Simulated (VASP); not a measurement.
Runs of VASP 6.6.1 on Re. The structure is that of space group P6_3/mmc (No. 194), or close to it. The cells are those of the table. 

```csv
cell,gap on the mesh (eV),pressure (GPa)
"a = 2.729, b = 2.729, c = 4.125 Å, angles 90.0, 90.0, 120.0°, 2 atoms",none,57.8
"a = 2.867, b = 2.867, c = 3.946 Å, angles 90.0, 90.0, 120.0°, 2 atoms",none,35.1
"a = 2.775, b = 2.775, c = 4.305 Å, angles 90.0, 90.0, 120.0°, 2 atoms",none,16.8
"a = 2.636, b = 2.636, c = 4.484 Å, angles 90.0, 90.0, 120.0°, 2 atoms",none,48.6
"a = 2.682, b = 2.682, c = 4.484 Å, angles 90.0, 90.0, 120.0°, 2 atoms",none,29.2
"a = 2.729, b = 2.729, c = 4.305 Å, angles 90.0, 90.0, 120.0°, 2 atoms",none,(b)
"a = 2.636, b = 2.636, c = 4.125 Å, angles 90.0, 90.0, 120.0°, 2 atoms",none,104.0
"a = 2.636, b = 2.636, c = 3.946 Å, angles 90.0, 90.0, 120.0°, 2 atoms",none,(a)
"a = 2.914, b = 2.914, c = 3.946 Å, angles 90.0, 90.0, 120.0°, 2 atoms",none,(c)
"a = 2.821, b = 2.821, c = 4.305 Å, angles 90.0, 90.0, 120.0°, 2 atoms",none,3.7
"a = 2.636, b = 2.636, c = 4.664 Å, angles 90.0, 90.0, 120.0°, 2 atoms",none,30.3
"a = 2.636, b = 2.636, c = 4.843 Å, angles 90.0, 90.0, 120.0°, 2 atoms",none,16.6
```

Alike in all rows: task single point; level PBE; potentials or basis VASP PAW PBE potentials, release 64 (Re); no spin polarisation; k mesh 18 × 18 × 10; cutoff (eV) 520; smearing gaussian 0.15 eV.

Estimate the missing entries.

(a) 144.1; (b) 32.4; (c) 21.7.

Caveats: spin-orbit coupling is left out, which moves the levels of the heavy elements; the stress differs along the axes, from 45 to 84 GPa (at least some runs); the stress differs along the axes, from 15 to 76 GPa (at least some runs); the stress differs along the axes, from 11 to 29 GPa (at least some runs); the stress differs along the axes, from 26 to 60 GPa (at least some runs); the stress differs along the axes, from 16 to 36 GPa (at least some runs); the stress differs along the axes, from 28 to 41 GPa (at least some runs).

A k mesh can miss the band edges, and the runs leave out spin-orbit coupling on Re.

A gap of «none» marks levels without a gap at the run's occupations.

Cost: 12 timed runs behind this (PBE single point; inputs of 2 atoms) took 28 to 82 s of wall time each (median 38 s), on one MPI rank of various AMD EPYC and Intel Xeon processors. Launch command: `mpirun -np 1 vasp_std > vasp.out`. The hosts were shared with other jobs, which can slow a run.
